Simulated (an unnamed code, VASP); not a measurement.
# CdO in VASP and in the unnamed code

The input POSCAR:

```
CdO
1.0
    2.2588984996      2.2588984996      0.0000000000
   -2.2588984996      2.2588984996      0.0000000000
    0.0000000000      0.0000000000      4.5177969991
Cd O
2 2
Direct
    0.0000000000      0.0000000000      0.0000000000
    0.5000000000      0.5000000000      0.5000000000
    0.5000000000      0.5000000000      0.0000000000
    0.0000000000      0.0000000000      0.5000000000
```

INCAR.step1

```
PREC     = Accurate       # precision mode
ENCUT    = 660            # plane-wave cutoff, eV
ISMEAR   = 0              # smearing method
SIGMA    = 0.1            # smearing width, eV
LREAL    = False          # projectors in reciprocal space
LASPH    = True           # aspherical terms in the spheres
NELM     = 120            # most SCF steps
NBANDS   = 26             # bands
GGA      = PE             # functional
ALGO     = Normal         # electronic algorithm
EDIFF    = 1E-5           # SCF threshold, eV
LWAVE    = True           # write WAVECAR
LCHARG   = False          # write CHGCAR
GGA_COMPAT= False
```

File INCAR.step2:

```
PREC     = Accurate       # precision mode
ENCUT    = 660            # plane-wave cutoff, eV
EDIFF    = 1E-6           # SCF threshold, eV
ISMEAR   = 0              # smearing method
SIGMA    = 0.1            # smearing width, eV
LREAL    = False          # projectors in reciprocal space
LASPH    = True           # aspherical terms in the spheres
NELM     = 120            # most SCF steps
ALGO     = Normal         # electronic algorithm
ISIF     = 2              # what is computed and relaxed
LWAVE    = False          # write WAVECAR
LCHARG   = False          # write CHGCAR
METAGGA  = R2SCAN         # meta-GGA
LMIXTAU  = True         
NBANDS   = 26             # bands
ISTART   = 1            
GGA_COMPAT= False
```

Contents of KPOINTS:

```
Automatic mesh
0
Gamma
  16 16 12
```

Input for the unnamed code:

```yaml
crystal:
  lattice:
    - [2.2588984996, 2.2588984996, 0.0]
    - [-2.2588984996, 2.2588984996, 0.0]
    - [0.0, 0.0, 4.5177969991]
  atoms:
    - { symbol: Cd, position: [0.0, 0.0, 0.0] }
    - { symbol: Cd, position: [0.5, 0.5, 0.5] }
    - { symbol: O, position: [0.5, 0.5, 0.0] }
    - { symbol: O, position: [0.0, 0.0, 0.5] }
basis:
  ecutwfc: 500
kpoints:
  mp_grid: { grid: [16, 16, 12] }
hamiltonian:
  xc: r2scan
scf:
  occupations: { method: gaussian, width: 0.1 }
output:
  forces: true
  stress: true
  eigenvalues: true
  write_density: true
  write_potential: true
  elf: true
  volumetric_format: npy
```

Change from the starting cell: equal strain along all axes, cell held, atoms relaxed: -4.0 %.

Alike in both runs: task single point; functional r2SCAN; k mesh 16 × 16 × 12; occupations gaussian, width 0.1 eV; no spin polarisation.

```csv
,VASP,unnamed code
version,VASP 6.6.1,unnamed code
potentials or method,"VASP PAW PBE potentials, release 64 (Cd, O)","scalar-relativistic, plane waves, PAW"
plane-wave cutoff (eV),660,500
valence electrons in the cell,36,52
```

The unnamed code gave:

- gap on the k mesh at the Fermi level (eV): 0.37
- least direct gap on the mesh (eV): 2.29
- pressure (GPa): 24.3

**Question.** What did VASP give for the same quantities?

**Answer.** gap on the k mesh at the Fermi level (eV): 0.33; least direct gap on the mesh (eV): 2.22; pressure (GPa): 27.2.

VASP's potentials were made for PBE, not for r2SCAN. The functional is the same, so the differences come from potentials, cutoffs and numerics. VASP's potentials hold 36 valence electrons a cell and the unnamed code's 52, so a difference there can come from the potentials and not from the codes.

How long it took:

|  | VASP | unnamed code |
| --- | --- | --- |
| wall time | not given | 104 s |
| run on | 1 core | 1 thread |
| processor | Intel Xeon 6975P-C (Granite Rapids) | Arm Neoverse N1 |
| launch command | `mpirun -np 1 vasp_std > vasp.out` | `dft run input.yaml --threads 1 --pin off --max-ram 1331MiB --backend cpu --events-out ev --progress --plain --runs-dir out` |

Each run was timed once on a host shared with other jobs, which can slow it. A run may also have computed things that aren't shown. The unnamed code was a development build. These times show the scale of the cost.
